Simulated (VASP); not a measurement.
# Ni (Fm-3m) in VASP: single point with r2SCAN

Aim: the single point of Ni with r2SCAN.

Everything below comes from runs of VASP 6.6.1. Logs are shortened: lines on timing, memory, paths and dates and some standing lists are left out, and cuts for length are marked.

## 1. The cell of the first run

It takes space group Fm-3m (No. 225, cubic). The conventional cell has a = 3.524 Å, b = 3.524 Å, c = 3.524 Å, α = 90.00°, β = 90.00°, γ = 90.00°. Within 3.3 Å of Ni (site symmetry m-3m) lie 12 Ni at 2.49 Å.

## 2. Single point, r2SCAN

Contents of POSCAR:

```
Ni
1.0
    0.0000000000     -1.7619400000     -1.7619400000
   -3.5238800000     -1.7619400000     -1.7619400000
    0.0000000000      1.7619400000     -1.7619400000
Ni
2
Direct
    0.0000000000      0.0000000000      0.0000000000
    0.0000000000      0.5000000000      0.5000000000
```

Contents of INCAR.step1:

```
SYSTEM = Ni
ALGO = Normal ; EDIFF = 1E-4
ENCUT = 520 ; GGA = PE
ISMEAR = 0 ; ISYM = 0
LASPH = .TRUE. ; LCHARG = .FALSE.
LREAL = .FALSE. ; LWAVE = .TRUE.
NBANDS = 17 ; NELM = 100
PREC = Accurate ; SIGMA = 0.1
```

Contents of INCAR.step2:

```
SYSTEM = Ni
ALGO = Normal ; EDIFF = 1E-6
ENCUT = 520 ; ISIF = 2
ISMEAR = 0 ; ISTART = 1
ISYM = 0 ; LASPH = .TRUE.
LCHARG = .FALSE. ; LMIXTAU = .TRUE.
LREAL = .FALSE. ; LWAVE = .FALSE.
METAGGA = R2SCAN ; NBANDS = 17
NELM = 100 ; PREC = Accurate
SIGMA = 0.1
```

Contents of KPOINTS:

```
k-points
0
G
  12 7 10
  0 0 0
```

Potentials or basis: VASP PAW PBE potentials, release 64 (Ni).

Started as:

```bash
$ cat potpaw_PBE.64/Ni/POTCAR > POTCAR
$ cp INCAR.step1 INCAR
$ mpirun -np 1 vasp_std > vasp.out
$ cp INCAR.step2 INCAR
$ mpirun -np 1 vasp_std > vasp.out
```

OUTCAR:

```text
SYSTEM = Ni
   EDIFF = 1E-6
   ENCUT = 520
   ISIF = 2
   ISMEAR = 0
   ISTART = 1
   ISYM = 0
   LASPH = .TRUE.
   LREAL = .FALSE.
   METAGGA = R2SCAN
   NELM = 100
   PREC = Accurate

 ion  position               nearest neighbor table
   1  0.000  0.000  0.000-   2 2.49   2 2.49   2 2.49   2 2.49   2 2.49   2 2.49   2 2.49   2 2.49

   2  0.000  0.500  0.500-   1 2.49   1 2.49   1 2.49   1 2.49   1 2.49   1 2.49   1 2.49   1 2.49

IMPORTANT INFORMATION: All symmetrisations will be switched off!
NOSYMM: (Re-)initialisation of all symmetry stuff for point group C_1.

----------------------------------------------------------------------------------------

                                     Primitive cell

  volume of cell :      21.8793

  direct lattice vectors                    reciprocal lattice vectors
     0.000000000 -1.761940000 -1.761940000     0.283778108 -0.283778108 -0.283778108
    -3.523880000 -1.761940000 -1.761940000    -0.283778108  0.000000000  0.000000000
     0.000000000  1.761940000 -1.761940000     0.000000000  0.283778108 -0.283778108

  length of vectors
     2.491759444  4.315853957  2.491759444     0.491518102  0.283778108  0.401322849

  position of ions in fractional coordinates (direct lattice)
     0.000000000  0.000000000  0.000000000
     0.000000000  0.500000000  0.500000000

  ion indices of the primitive-cell ions
   primitive index   ion index
                 1           1
                 2           2

----------------------------------------------------------------------------------------

 KPOINTS: k-points

Automatic generation of k-mesh.
 Grid dimensions read from file:
 generate k-points for:   12    7   10

 Generating k-lattice:

  Cartesian coordinates                     Fractional coordinates (reciprocal lattice)
     0.023648176 -0.023648176 -0.023648176     0.083333333  0.000000000  0.000000000
    -0.040539730  0.000000000  0.000000000     0.000000000  0.142857143  0.000000000
     0.000000000  0.028377811 -0.028377811     0.000000000  0.000000000  0.100000000

  Length of vectors
     0.040959842  0.040539730  0.040132285

  Shift w.r.t. Gamma in fractional coordinates (k-lattice)
     0.000000000  0.000000000  0.000000000

 -----------------------------------------------------------------------------
|                                                                             |
|           W    W    AA    RRRRR   N    N  II  N    N   GGGG   !!!           |
|           W    W   A  A   R    R  NN   N  II  NN   N  G    G  !!!           |
|           W    W  A    A  R    R  N N  N  II  N N  N  G       !!!           |
|           W WW W  AAAAAA  RRRRR   N  N N  II  N  N N  G  GGG   !            |
|           WW  WW  A    A  R   R   N   NN  II  N   NN  G    G                |
|           W    W  A    A  R    R  N    N  II  N    N   GGGG   !!!           |
|                                                                             |
|     Your reciprocal lattice and k-lattice belong to different lattice       |
|     classes:                                                                |
|                                                                             |
|        The reciprocal lattice is simple tetragonal,                         |
|        whereas your k-lattice is simple monoclinic.                         |
|                                                                             |
|     Results are often still useful ...                                      |
|                                                                             |
 -----------------------------------------------------------------------------

 WARNING: IBZKPT: internal override: KBLOWUP is changed to .FALSE.
      ... skipping the blow-up phase ...

 Subroutine IBZKPT returns following result:
 ===========================================

 Found    422 irreducible k-points:

 Following reciprocal coordinates:
            Coordinates               Weight
  0.000000  0.000000  0.000000      1.000000
  0.083333  0.000000  0.000000      2.000000
  0.166667  0.000000  0.000000      2.000000
  0.250000  0.000000  0.000000      2.000000
  0.333333  0.000000  0.000000      2.000000
  0.416667  0.000000  0.000000      2.000000
[... 16 lines left out ...]
  0.250000  0.285714  0.000000      2.000000
  0.333333  0.285714  0.000000      2.000000
 [... further k-points ...]
   k-points           NKPTS =    422   k-points in BZ     NKDIM =    422   number of bands    NBANDS=     17
   number of dos      NEDOS =    301   number of ions     NIONS =      2
   total plane-waves  NPLWV =  12800
   dimension x,y,z NGX =    20 NGY =   32 NGZ =   20
   dimension x,y,z NGXF=    40 NGYF=   64 NGZF=   40
   ions per type =               2
   NGX,Y,Z   is equivalent  to a cutoff of  13.34, 12.33, 13.34 a.u.
   NGXF,Y,Z  is equivalent  to a cutoff of  26.69, 24.65, 26.69 a.u.
 SYSTEM =  Ni
   PREC   = accura    normal or accurate (medium, high low for compatibility)
   ISTART =      1    job   : 0-new  1-cont  2-samecut
   ICHARG =      0    charge: 1-file 2-atom 10-const
   ISPIN  =      1    spin polarized calculation?
   LNONCOLLINEAR =      F non collinear calculations
   LSORBIT =      F    spin-orbit coupling
   LASPH  =      T    aspherical Exc in radial PAW
   ENCUT  =  520.0 eV  38.22 Ry    6.18 a.u.   4.63  8.02  4.63*2*pi/ulx,y,z
   NELM   =    100;   NELMIN=  2; NELMDL=  0     # of ELM steps
   EDIFF  = 0.1E-05   stopping-criterion for ELM
   LREAL  =      F    real-space projection
   EDIFFG = 0.1E-04   stopping-criterion for IOM
   NSW    =      0    number of steps for IOM
   IBRION =     -1    ionic relax: 0-MD 1-quasi-New 2-CG
   NFREE  =      0    steps in history (QN), initial steepest desc. (CG)
   ISIF   =      2    stress and relaxation
   ISYM   =      0    0-nonsym 1-usesym 2-fastsym
   POTIM  = 0.5000    time-step for ionic-motion
   TEBEG  =    0.0;   TEEND  =   0.0 temperature during run
   PSTRESS=    0.0 pullay stress
   NELECT =      20.0000    total number of electrons
   NUPDOWN=      -1.0000    fix difference up-down
   EMIN   =  10.00;   EMAX   =-10.00  energy-range for DOS
   EFERMI =   0.00;   METHOD = LEGACY
   ISMEAR =     0;   SIGMA  =   0.10  broadening in eV -4-tet -1-fermi 0-gaus
   EFERMI_NEDOS =   21; number of points for ismear=-14 and -15
   IALGO  =     38    algorithm
   IMIX   =      4    mixing-type and parameters
     AMIX     =   0.40;   BMIX     =  1.00
     AMIX_MAG =   1.60;   BMIX_MAG =  1.00
  volume/ion in A,a.u.               =      10.94        73.82
  Fermi-wavevector in a.u.,A,eV,Ry     =   1.588816  3.002428 34.345698  2.524338
  Thomas-Fermi vector in A             =   2.687762
   LORBIT       =      0    0 simple, 1 ext, 2 COOP (PROOUT), +10 PAW based schemes
   METAGGA = R2SCAN    functional components
   LHFCALC =     F    Hartree Fock is set to
   AEXX    =    0.0000 exact exchange contribution
   IVDW    =     0    specifies the selected vdW correction
   LEPSILON=     F    determine dielectric tensor
   LRPA    =     F    only Hartree local field effects (RPA)
 non-spin polarized calculation
 Gauss-broadening in eV      SIGMA  =   0.10
  energy-cutoff  :      520.00
  volume of cell :       21.88
 maximum number of plane-waves:       605
   NGX =  9   NGY = 15   NGZ =  9

 number of electron      19.9999989 magnetization

 Free energy of the ion-electron system (eV)
  ---------------------------------------------------
  ext. energy  EPLUGINS =         0.00000000
  ---------------------------------------------------
  free energy    TOTEN  =       -23.63746117 eV

  energy without entropy =      -23.60216748  energy(sigma->0) =      -23.61981432

 E-fermi :   8.8816     XC(G=0): -14.3141

 val. band max:        8.8812712119   @ k =   0.5000   0.4286   0.3000
 cond. band min:       8.8823060655   @ k =   0.3333   0.0000   0.0000
 fundamental gap:      0.0010348536
 Fermi energy:         8.8816421948

 k-point     1 :       0.0000    0.0000    0.0000
  band No.  band energies     occupation
      1      -0.2209      2.00000
      2       4.4914      2.00000
      3       5.1423      2.00000
      4       7.0339      2.00000
      5       7.0373      2.00000
      6       7.0403      2.00000
[... 9 lines left out ...]
     16      29.3770      0.00000
     17      33.3374      0.00000

 k-point     2 :       0.0833    0.0000    0.0000
  band No.  band energies     occupation
      1       0.0596      2.00000
      2       4.5933      2.00000
      3       5.2315      2.00000
      4       6.9647      2.00000
      5       7.0943      2.00000
      6       7.0976      2.00000
[... 9 lines left out ...]
     16      30.3172      0.00000
     17      32.4834      0.00000

 k-point     3 :       0.1667    0.0000    0.0000
  band No.  band energies     occupation
      1       0.8733      2.00000
      2       4.8712      2.00000
      3       5.4697      2.00000
      4       6.7846      2.00000
      5       7.2096      2.00000
      6       7.2124      2.00000
[... 9 lines left out ...]
     16      28.4911      0.00000
     17      31.1172      0.00000

 k-point     4 :       0.2500    0.0000    0.0000
  band No.  band energies     occupation
      1       2.1086      2.00000
      2       5.1225      2.00000
      3       5.8137      2.00000
      4       6.6467      2.00000
      5       6.9878      2.00000
      6       7.2135      2.00000
[... 9 lines left out ...]
     16      28.0915      0.00000
     17      31.7093      0.00000
[... 343 lines left out ...]
      1       0.7002      2.00000
      2       4.8713      2.00000
      3       5.4204      2.00000
      4       6.8111      2.00000
      5       7.1972      2.00000
      6       7.2028      2.00000
[... 9 lines left out ...]
     16      29.3437      0.00000
     17      31.0424      0.00000

 k-point    23 :       0.2500    0.2857    0.0000
  band No.  band energies     occupation
      1       1.4124      2.00000
      2       5.2407      2.00000
      3       5.5844      2.00000
      4       6.6324      2.00000
      5       7.2404      2.00000
      6       7.2720      2.00000
[... 9 lines left out ...]
     16      28.1001      0.00000
     17      29.9512      0.00000

 k-point    24 :       0.3333    0.2857    0.0000
  band No.  band energies     occupation
      1       2.5514      2.00000
      2       5.6161      2.00000
      3       5.7572      2.00000
      4       6.4478      2.00000
      5       6.7886      2.00000
      6       7.1295      2.00000
[... 9 lines left out ...]
     16      27.5442      0.00000
     17      28.7488      0.00000

 [... further k-points ...]
[... 5 lines left out ...]
  --------------------------------------------------------------------------------------
  -------------------------------------------------------------------------------------
  Total       -1.3194520     -1.3761700     -1.3761730     -0.0090099      0.0139958     -0.0090081
  in kB      -96.6208474   -100.7741970   -100.7744157     -0.6597757      1.0248821     -0.6596431
  external PRESSURE =     -99.3898200 kB  Pullay stress =       0.0000000 kB

 VOLUME and BASIS-vectors are now :
 -----------------------------------------------------------------------------
  energy-cutoff  :      520.00
  volume of cell :       21.88
      direct lattice vectors                 reciprocal lattice vectors
     0.000000000 -1.761940000 -1.761940000     0.283778108 -0.283778108 -0.283778108
    -3.523880000 -1.761940000 -1.761940000    -0.283778108  0.000000000  0.000000000
     0.000000000  1.761940000 -1.761940000     0.000000000  0.283778108 -0.283778108

 POSITION                                       TOTAL-FORCE (eV/Angst)
 -----------------------------------------------------------------------------------
      0.00000      0.00000      0.00000        -0.000000      0.000000     -0.000000
     -1.76194      0.00000     -1.76194         0.000000     -0.000000      0.000000
 -----------------------------------------------------------------------------------
    total drift:                               -0.000000      0.000001      0.000001

  FREE ENERGIE OF THE ION-ELECTRON SYSTEM (eV)
  ---------------------------------------------------
  free  energy   TOTEN  =       -23.6374611655 eV

  energy  without entropy=      -23.6021674789  energy(sigma->0) =      -23.61981432
```

It took 16 min on 1 thread of AMD EPYC 7R13, shared host; peak memory 0.22 GiB.

Results:

```yaml
Free_energy: -23.6375 eV
Pressure: -9.9 GPa
Band_gap_on_the_k_mesh: zero (bands 10 and 11 overlap by 0.74 eV)
```

Caveat: the cell stands under tension; the PAW data sets were made with another functional, which shifts forces and pressure a little; the run has no spin polarisation. Spin polarisation is off, so any magnetic state and its effect on volume and gap are missing.
